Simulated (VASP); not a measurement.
# Si3N4 (P31c) in VASP: further runs

The runs below take Si3N4 through relaxation of cell and atoms, single point, with PBEsol.

Everything below comes from runs of VASP 6.6.1. Logs are shortened: lines on timing, memory, paths and dates and some standing lists are left out, and cuts for length are marked.

## 1. The cell of the first run

It takes space group P31c (No. 159, trigonal). The conventional cell has a = 7.765 Å, b = 7.765 Å, c = 5.628 Å, α = 90.00°, β = 90.00°, γ = 120.00°. Within 2.2 Å of Si (site symmetry 1) lie 4 N at 1.64 to 1.82 Å. Within 2.3 Å of Si (site symmetry 1) lie 4 N at 1.71 to 1.93 Å. Within 2.3 Å of N (site symmetry 3) lie 3 Si at 1.72 Å. Within 2.3 Å of N (site symmetry 3) lie 3 Si at 1.74 Å. Within 2.2 Å of N (site symmetry 1) lie 3 Si at 1.64 to 1.82 Å. Within 2.3 Å of N (site symmetry 1) lie 3 Si at 1.71 to 1.93 Å.

## 2. Relaxation of cell and atoms, PBEsol

INCAR reads:

```
SYSTEM = Si3N4
ALGO = Normal ; EDIFF = 1E-7
EDIFFG = -0.05 ; ENCUT = 600
GGA = PS ; GGA_COMPAT = .FALSE.
IBRION = 2 ; ISIF = 3
ISMEAR = 0 ; LASPH = .TRUE.
LCHARG = .FALSE. ; LREAL = .FALSE.
LWAVE = .FALSE. ; NELM = 120
NELMIN = 4 ; NSW = 100
PREC = Accurate ; SIGMA = 0.1
```

KPOINTS reads:

```
k-points
0
G
  3 3 4
  0 0 0
```

POSCAR reads:

```
Si3N4
1.0
    7.7650000000      0.0000000000      0.0000000000
   -3.8825000000      6.7246872604      0.0000000000
    0.0000000000      0.0000000000      5.6275000000
Si N
12 16
Direct
    0.5106000000      0.0815000000      0.1904000000
    0.9185000000      0.4291000000      0.1904000000
    0.5709000000      0.4894000000      0.1904000000
    0.0815000000      0.5106000000      0.6904000000
    0.4291000000      0.9185000000      0.6904000000
    0.4894000000      0.5709000000      0.6904000000
    0.1658000000      0.2520000000      0.9832000000
    0.7480000000      0.9138000000      0.9832000000
    0.0862000000      0.8342000000      0.9832000000
    0.2520000000      0.1658000000      0.4832000000
    0.9138000000      0.7480000000      0.4832000000
    0.8342000000      0.0862000000      0.4832000000
    0.0000000000      0.0000000000      0.9710000000
    0.0000000000      0.0000000000      0.4710000000
    0.3333333333      0.6666666667      0.6340000000
    0.6666666667      0.3333333333      0.1340000000
    0.3488000000      0.9617000000      0.9780000000
    0.0383000000      0.3871000000      0.9780000000
    0.6129000000      0.6512000000      0.9780000000
    0.9617000000      0.3488000000      0.4780000000
    0.3871000000      0.0383000000      0.4780000000
    0.6512000000      0.6129000000      0.4780000000
    0.3092000000      0.3546000000      0.2300000000
    0.6454000000      0.9546000000      0.2300000000
    0.0454000000      0.6908000000      0.2300000000
    0.3546000000      0.3092000000      0.7300000000
    0.9546000000      0.6454000000      0.7300000000
    0.6908000000      0.0454000000      0.7300000000
```

Potentials or basis: VASP PAW PBE potentials, release 64 (Si, N).

Run with:

```
$ cat potpaw_PBE.64/Si/POTCAR potpaw_PBE.64/N/POTCAR > POTCAR
$ mpirun -np 1 vasp_std > vasp.out
```

OUTCAR:

```text
SYSTEM = Si3N4
   EDIFF = 1E-7
   EDIFFG = -0.05
   ENCUT = 600
   GGA = PS
   IBRION = 2
   ISIF = 3
   ISMEAR = 0
   LASPH = .TRUE.
   LREAL = .FALSE.
   NELM = 120
   NELMIN = 4
   NSW = 100
   PREC = Accurate

 ion  position               nearest neighbor table
   1  0.511  0.081  0.190-  17 1.64  16 1.74  24 1.77  21 1.82  10 2.91   2 2.96   3 2.96   8 2.98
                            12 2.99   5 3.02   5 3.02   9 3.09
   2  0.919  0.429  0.190-  18 1.64  16 1.74  25 1.77  20 1.82  12 2.91   3 2.96   1 2.96   9 2.98
                            11 2.99   4 3.02   4 3.02   7 3.09
   3  0.571  0.489  0.190-  19 1.64  16 1.74  23 1.77  22 1.82  11 2.91   2 2.96   1 2.96   7 2.98
                            10 2.99   6 3.02   6 3.02   8 3.09
   4  0.081  0.511  0.690-  20 1.64  15 1.74  27 1.77  18 1.82   7 2.91   6 2.96   5 2.96  11 2.98
                             9 2.99   2 3.02   2 3.02  12 3.09
   5  0.429  0.919  0.690-  21 1.64  15 1.74  28 1.77  17 1.82   9 2.91   6 2.96   4 2.96  12 2.98
                             8 2.99   1 3.02   1 3.02  10 3.09
   6  0.489  0.571  0.690-  22 1.64  15 1.74  26 1.77  19 1.82   8 2.91   4 2.96   5 2.96  10 2.98
                             7 2.99   3 3.02   3 3.02  11 3.09
   7  0.166  0.252  0.983-  23 1.71  13 1.72  18 1.77  26 1.93   4 2.91   3 2.98   8 2.98   9 2.98
                             6 2.99  10 3.04  10 3.04   2 3.09
   8  0.748  0.914  0.983-  24 1.71  13 1.72  19 1.77  28 1.93   6 2.91   1 2.98   9 2.98   7 2.98
                             5 2.99  12 3.04  12 3.04   3 3.09
   9  0.086  0.834  0.983-  25 1.71  13 1.72  17 1.77  27 1.93   5 2.91   2 2.98   8 2.98   7 2.98
[... 9 lines left out ...]
  15  0.333  0.667  0.634-   5 1.74   4 1.74   6 1.74
  16  0.667  0.333  0.134-   2 1.74   1 1.74   3 1.74
  17  0.349  0.962  0.978-   1 1.64   9 1.77   5 1.82
  18  0.038  0.387  0.978-   2 1.64   7 1.77   4 1.82
[... 8 lines left out ...]
  27  0.955  0.645  0.730-  11 1.71   4 1.77   9 1.93
  28  0.691  0.045  0.730-  12 1.71   5 1.77   8 1.93

  LATTYP: Found a hexagonal cell.
 ALAT       =     7.7650000000
 C/A-ratio  =     0.7247263361

  Lattice vectors:

 A1 = (   7.7650000000,   0.0000000000,   0.0000000000)
 A2 = (  -3.8825000000,   6.7246872604,   0.0000000000)
 A3 = (   0.0000000000,   0.0000000000,   5.6275000000)

Analysis of symmetry for initial positions (statically):
=====================================================================
 Subroutine PRICEL returns:
 Original cell was already a primitive cell.

 Routine SETGRP: Setting up the symmetry group for a
 hexagonal supercell.

 Subroutine GETGRP returns: Found  6 space group operations
 (whereof  3 operations were pure point group operations)
 out of a pool of 24 trial point group operations.

The static configuration has the point symmetry C_3 .
 The point group associated with its full space group is C_3v.

Analysis of symmetry for dynamics (positions and initial velocities):
=====================================================================
 Subroutine PRICEL returns:
 Original cell was already a primitive cell.

 Routine SETGRP: Setting up the symmetry group for a
 hexagonal supercell.

 Subroutine GETGRP returns: Found  6 space group operations
 (whereof  3 operations were pure point group operations)
 out of a pool of 24 trial point group operations.

The dynamic configuration has the point symmetry C_3 .
 The point group associated with its full space group is C_3v.

 Subroutine INISYM returns: Found  6 space group operations
 (whereof  3 operations are pure point group operations),
 and found     1 'primitive' translations

----------------------------------------------------------------------------------------

                                     Primitive cell

  volume of cell :     293.8523

  direct lattice vectors                    reciprocal lattice vectors
     7.765000000  0.000000000  0.000000000     0.128783001  0.074352900  0.000000000
    -3.882500000  6.724687260  0.000000000     0.000000000  0.148705800  0.000000000
[... 42 lines left out ...]
     AMIX     =   0.40;   BMIX     =  1.00
     AMIX_MAG =   1.60;   BMIX_MAG =  1.00
  volume/ion in A,a.u.               =      10.49        70.82
  Fermi-wavevector in a.u.,A,eV,Ry     =   1.240991  2.345132 20.953754  1.540058
  Thomas-Fermi vector in A             =   2.375408
   LORBIT       =      0    0 simple, 1 ext, 2 COOP (PROOUT), +10 PAW based schemes
   GGA     = PS    functional components
   LHFCALC =     F    Hartree Fock is set to
   AEXX    =    0.0000 exact exchange contribution
   IVDW    =     0    specifies the selected vdW correction
   LEPSILON=     F    determine dielectric tensor
   LRPA    =     F    only Hartree local field effects (RPA)
 conjugate gradient relaxation of ions
 non-spin polarized calculation
 Gauss-broadening in eV      SIGMA  =   0.10
  energy-cutoff  :      600.00
  volume of cell :      293.85
 maximum number of plane-waves:      9838
 NGX is ok and might be reduce to    64
   NGX = 31   NGY = 31   NGZ = 23

--------------------------------------- Ionic step        1  -------------------------------------------

 number of electron     128.0000004 magnetization

 Free energy of the ion-electron system (eV)
  ---------------------------------------------------
  ext. energy  EPLUGINS =         0.00000000
  ---------------------------------------------------
  free energy    TOTEN  =      -235.21276334 eV

  energy without entropy =     -235.21276334  energy(sigma->0) =     -235.21276334

------------------------ aborting loop because EDIFF is reached ----------------------------------------

  FORCE on cell =-STRESS in cart. coord.  units (eV):
  Direction    XX          YY          ZZ          XY          YZ          ZX
  --------------------------------------------------------------------------------------
  -------------------------------------------------------------------------------------
  Total       -4.9831854     -4.9831854      0.0147998      0.0000000      0.0000000     -0.0000000
  in kB      -27.1699332    -27.1699332      0.0806932      0.0000000      0.0000000     -0.0000000
  external PRESSURE =     -18.0863911 kB  Pullay stress =       0.0000000 kB
[... 167 lines left out ...]
  FREE ENERGIE OF THE ION-ELECTRON SYSTEM (eV)
  ---------------------------------------------------
  free  energy   TOTEN  =      -238.9395853311 eV

  energy  without entropy=     -238.9395853311  energy(sigma->0) =     -238.93958533

[... ionic steps 4 to 20 ...]

--------------------------------------- Ionic step       21  -------------------------------------------

 number of electron     127.9999998 magnetization

------------------------ aborting loop because EDIFF is reached ----------------------------------------
[... 119 lines left out ...]
--------------------------------------- Ionic step       23  -------------------------------------------

 number of electron     127.9999998 magnetization

 Free energy of the ion-electron system (eV)
  ---------------------------------------------------
  ext. energy  EPLUGINS =         0.00000000
  ---------------------------------------------------
  free energy    TOTEN  =      -240.77978508 eV

  energy without entropy =     -240.77978508  energy(sigma->0) =     -240.77978508

 E-fermi :   6.7992     XC(G=0): -10.9574

 val. band max:        6.3232674692   @ k =   0.3333   0.3333   0.0000
 cond. band min:      10.8740131625   @ k =   0.0000   0.0000   0.0000
 fundamental gap:      4.5507456933
 Fermi energy:         6.7991868398

 k-point     1 :       0.0000    0.0000    0.0000
  band No.  band energies     occupation
      1     -11.6965      2.00000
      2     -10.1063      2.00000
      3     -10.1063      2.00000
      4      -9.6572      2.00000
      5      -9.6572      2.00000
      6      -9.5990      2.00000
[... 779 lines left out ...]
     75      13.1088      0.00000
     76      13.3809      0.00000
 [bands above 76 left out]

------------------------ aborting loop because EDIFF is reached ----------------------------------------

  FORCE on cell =-STRESS in cart. coord.  units (eV):
  Direction    XX          YY          ZZ          XY          YZ          ZX
  --------------------------------------------------------------------------------------
  -------------------------------------------------------------------------------------
  Total        0.0861814      0.0861814     -0.0887847      0.0000000      0.0000000     -0.0000000
  in kB        0.4684477      0.4684477     -0.4825980      0.0000000      0.0000000     -0.0000000
  external PRESSURE =       0.1514325 kB  Pullay stress =       0.0000000 kB
[... 43 lines left out ...]
  FREE ENERGIE OF THE ION-ELECTRON SYSTEM (eV)
  ---------------------------------------------------
  free  energy   TOTEN  =      -240.7797850767 eV

  energy  without entropy=     -240.7797850767  energy(sigma->0) =     -240.77978508

 reached required accuracy - stopping structural energy minimisation
```

Wall time 1.5 h (1 thread of Intel Xeon Platinum 8488C (Sapphire Rapids), shared host); peak memory 0.61 GiB.

What came out:

- Free energy: -240.7798 eV
- Relaxed volume: 10.53 Å³/atom
- Relaxed cell: a = 7.771 Å, b = 7.771 Å, c = 5.636 Å, α = 90.00°, β = 90.00°, γ = 120.00°
- Space group after relaxing (to 0.1 Å): P31c (No. 159)
- Energy gained by relaxing: 198.8 meV/atom
- Ionic steps: 23
- Pressure after relaxing: 0.0 GPa
- Largest force after relaxing: 0.041 eV/Å
- Band gap on the k mesh: 4.55 eV (least direct gap 4.61 eV)

Forces on the atoms (eV/Å):
```
Si   0.028  0.009 -0.028
Si  -0.022  0.020 -0.028
Si  -0.006 -0.029 -0.028
Si  -0.006  0.029 -0.028
Si   0.028 -0.009 -0.028
Si  -0.022 -0.020 -0.028
Si   0.003  0.000 -0.008
Si  -0.001  0.002 -0.008
Si  -0.001 -0.002 -0.008
Si  -0.001  0.002 -0.008
Si   0.003  0.000 -0.008
Si  -0.001 -0.002 -0.008
N    0.000  0.000 -0.030
N    0.000  0.000 -0.030
N    0.000  0.000 -0.003
N    0.000  0.000 -0.003
N   -0.004  0.002  0.017
N    0.000 -0.004  0.017
N    0.004  0.002  0.017
N    0.004 -0.002  0.017
N   -0.004 -0.002  0.017
N    0.000  0.004  0.017
N    0.003 -0.009  0.029
N    0.006  0.007  0.029
N   -0.009  0.002  0.029
N   -0.009 -0.002  0.029
N    0.003  0.009  0.029
N    0.006 -0.007  0.029
```

The path:
| step | energy change (eV) | largest force (eV/Å) | pressure (GPa) | volume (Å³) |
| --- | --- | --- | --- | --- |
| 1 | 0.0000 | 4.3993 | -1.81 | 293.85 |
| 2 | -0.6040 | 4.6021 | 9.42 | 288.84 |
| 3 | -3.7268 | 2.0689 | -0.36 | 291.21 |
| 4 | -4.4404 | 2.4592 | 2.81 | 289.44 |
| 5 | -4.6451 | 1.4595 | 1.37 | 289.99 |
| 6 | -5.1349 | 1.1153 | 0.18 | 292.43 |
| 7 | -5.1715 | 0.7719 | 0.29 | 291.92 |
| 8 | -5.3800 | 0.6881 | 0.16 | 293.39 |
| 9 | -5.3809 | 0.6217 | 0.15 | 293.30 |
| 10 | -5.4994 | 0.5218 | -0.17 | 294.48 |
| 11 | -5.5001 | 0.4941 | -0.15 | 294.40 |
| 12 | -5.5385 | 0.2765 | -0.05 | 294.52 |
| 13 | -5.5406 | 0.1857 | -0.08 | 294.50 |
| 14 | -5.5539 | 0.1419 | 0.15 | 294.36 |
| 15 | -5.5539 | 0.1415 | 0.15 | 294.36 |
| 16 | -5.5601 | 0.1049 | -0.01 | 294.62 |
| 17 | -5.5601 | 0.0996 | 0.00 | 294.61 |
| 18 | -5.5638 | 0.0652 | -0.06 | 294.73 |
| 19 | -5.5639 | 0.0883 | -0.07 | 294.76 |
| 20 | -5.5660 | 0.0506 | 0.05 | 294.69 |
| 21 | -5.5660 | 0.0505 | 0.05 | 294.69 |
| 22 | -5.5670 | 0.0515 | 0.01 | 294.77 |
| 23 | -5.5670 | 0.0405 | 0.02 | 294.76 |

Final structure:
```yaml
crystal:
  lattice:
    - [7.77076, 0.00000, 0.00000]
    - [-3.88538, 6.72967, 0.00000]
    - [0.00000, 0.00000, 5.63645]
  atoms:
    - { symbol: Si, position: [0.51129, 0.08241, 0.19304] }
    - { symbol: Si, position: [0.91759, 0.42888, 0.19304] }
    - { symbol: Si, position: [0.57112, 0.48871, 0.19304] }
    - { symbol: Si, position: [0.08241, 0.51129, 0.69304] }
    - { symbol: Si, position: [0.42888, 0.91759, 0.69304] }
    - { symbol: Si, position: [0.48871, 0.57112, 0.69304] }
    - { symbol: Si, position: [0.16776, 0.25342, 0.98529] }
    - { symbol: Si, position: [0.74658, 0.91434, 0.98529] }
    - { symbol: Si, position: [0.08566, 0.83224, 0.98529] }
    - { symbol: Si, position: [0.25342, 0.16776, 0.48529] }
    - { symbol: Si, position: [0.91434, 0.74658, 0.48529] }
    - { symbol: Si, position: [0.83224, 0.08566, 0.48529] }
    - { symbol: N, position: [0.00000, 0.00000, 0.98708] }
    - { symbol: N, position: [0.00000, 0.00000, 0.48708] }
    - { symbol: N, position: [0.33333, 0.66667, 0.63690] }
    - { symbol: N, position: [0.66667, 0.33333, 0.13690] }
    - { symbol: N, position: [0.34404, 0.95497, 0.96546] }
    - { symbol: N, position: [0.04503, 0.38908, 0.96546] }
    - { symbol: N, position: [0.61092, 0.65596, 0.96546] }
    - { symbol: N, position: [0.95497, 0.34404, 0.46546] }
    - { symbol: N, position: [0.38908, 0.04503, 0.46546] }
    - { symbol: N, position: [0.65596, 0.61092, 0.46546] }
    - { symbol: N, position: [0.31927, 0.31536, 0.23148] }
    - { symbol: N, position: [0.68464, 0.00391, 0.23148] }
    - { symbol: N, position: [0.99609, 0.68073, 0.23148] }
    - { symbol: N, position: [0.31536, 0.31927, 0.73148] }
    - { symbol: N, position: [0.00391, 0.68464, 0.73148] }
    - { symbol: N, position: [0.68073, 0.99609, 0.73148] }
```

Caveat: the PAW data sets were made with another functional, which shifts forces and pressure a little; the relaxation stopped at a loose force limit of 0.05 eV/Å, so its end isn't a converged minimum.

## 3. Single point, PBEsol

This run uses another cell than the first one, of 10.52 Å³/atom.

INCAR reads:

```
SYSTEM = Si3N4
  PREC = Accurate
  ENCUT = 600
  EDIFF = 1E-6
  ISMEAR = 0
  SIGMA = 0.01
  LREAL = .False.
  LASPH = .True.
  NELM = 120
  ALGO = Normal
  ISIF = 2
  LWAVE = .False.
  LCHARG = .False.
  GGA = PS
  NBANDS = 84
  GGA_COMPAT = .False.
```

KPOINTS reads:

```
regular mesh
0
Gamma
  6 6 4
  0 0 0
```

POSCAR reads:

```
Si3N4
1.0
    7.7711806329      0.0000000000      0.0000000000
   -3.8855903164      6.7300398455      0.0000000000
    0.0000000000      0.0000000000      5.6335599740
Si N
12 16
Direct
    0.5117383763      0.0825026609      0.1928673480
    0.9174973391      0.4292357155      0.1928673480
    0.5707642845      0.4882616237      0.1928673480
    0.0825026609      0.5117383763      0.6928673480
    0.4292357155      0.9174973391      0.6928673480
    0.4882616237      0.5707642845      0.6928673480
    0.1675223738      0.2534385936      0.9854706869
    0.7465614064      0.9140837803      0.9854706869
    0.0859162197      0.8324776262      0.9854706869
    0.2534385936      0.1675223738      0.4854706869
    0.9140837803      0.7465614064      0.4854706869
    0.8324776262      0.0859162197      0.4854706869
    0.0000000000      0.0000000000      0.9862726647
    0.0000000000      0.0000000000      0.4862726647
    0.3333333333      0.6666666667      0.6363641910
    0.6666666667      0.3333333333      0.1363641910
    0.3442398911      0.9547345257      0.9655881190
    0.0452654743      0.3895053653      0.9655881190
    0.6104946347      0.6557601089      0.9655881190
    0.9547345257      0.3442398911      0.4655881190
    0.3895053653      0.0452654743      0.4655881190
    0.6557601089      0.6104946347      0.4655881190
    0.3190674065      0.3151282722      0.2317948942
    0.6848717278      1.0039391343      0.2317948942
   -0.0039391343      0.6809325935      0.2317948942
    0.3151282722      0.3190674065      0.7317948942
    1.0039391343      0.6848717278      0.7317948942
    0.6809325935     -0.0039391343      0.7317948942
```

Potentials or basis: VASP PAW PBE potentials, release 64 (Si, N).

Run with:

```
$ cat potpaw_PBE.64/Si/POTCAR potpaw_PBE.64/N/POTCAR > POTCAR
$ mpirun -np 1 vasp_std > vasp.out
```

Wall time 16 min (1 thread of Intel Xeon Platinum 8488C (Sapphire Rapids), shared host); peak memory 0.76 GiB.

The run converged. Its results:

```
Free energy            : -240.7817 eV
Pressure               : 0.1 GPa
Largest force          : 0.014 eV/Å
Band gap on the k mesh : 4.54 eV (least direct gap 4.61 eV)
```

Forces on the atoms (eV/Å):
```
Si  -0.005 -0.011 -0.006
Si   0.012  0.002 -0.006
Si  -0.007  0.010 -0.006
Si  -0.007 -0.010 -0.006
Si  -0.005  0.011 -0.006
Si   0.012 -0.002 -0.006
Si   0.001  0.000  0.001
Si   0.000  0.000  0.001
Si   0.000  0.000  0.001
Si   0.000  0.000  0.001
Si   0.001  0.000  0.001
Si   0.000  0.000  0.001
N    0.000  0.000  0.001
N    0.000  0.000  0.001
N    0.000  0.000 -0.004
N    0.000  0.000 -0.004
N   -0.001  0.004  0.004
N   -0.003 -0.002  0.004
N    0.003 -0.001  0.004
N    0.003  0.001  0.004
N   -0.001 -0.004  0.004
N   -0.003  0.002  0.004
N   -0.003 -0.002  0.002
N    0.003 -0.001  0.002
N    0.000  0.003  0.002
N    0.000 -0.003  0.002
N   -0.003  0.002  0.002
N    0.003  0.001  0.002
```

Levels at points of the mesh, in eV from the valence-band top:
| k point | band 60 | band 61 | band 62 | band 63 | band 64 | band 65 | band 66 | band 67 | band 68 | band 69 |
| --- | --- | --- | --- | --- | --- | --- | --- | --- | --- | --- |
| (0.00, 0.00, 0.00) | -0.75 | -0.75 | -0.70 | -0.38 | -0.06 | 4.54 | 4.54 | 4.86 | 5.25 | 5.25 |
| (0.50, 0.00, 0.00) | -1.02 | -0.85 | -0.69 | -0.57 | 0.00 | 4.86 | 5.09 | 5.19 | 5.53 | 5.67 |
| (0.00, 0.00, 0.50) | -0.99 | -0.99 | -0.99 | -0.51 | -0.51 | 5.87 | 5.87 | 5.87 | 5.87 | 6.46 |
| (0.50, 0.00, 0.50) | -1.22 | -1.01 | -1.01 | -0.59 | -0.59 | 5.19 | 5.19 | 5.46 | 5.46 | 6.16 |

Caveat: the PAW data sets were made with another functional, which shifts forces and pressure a little.
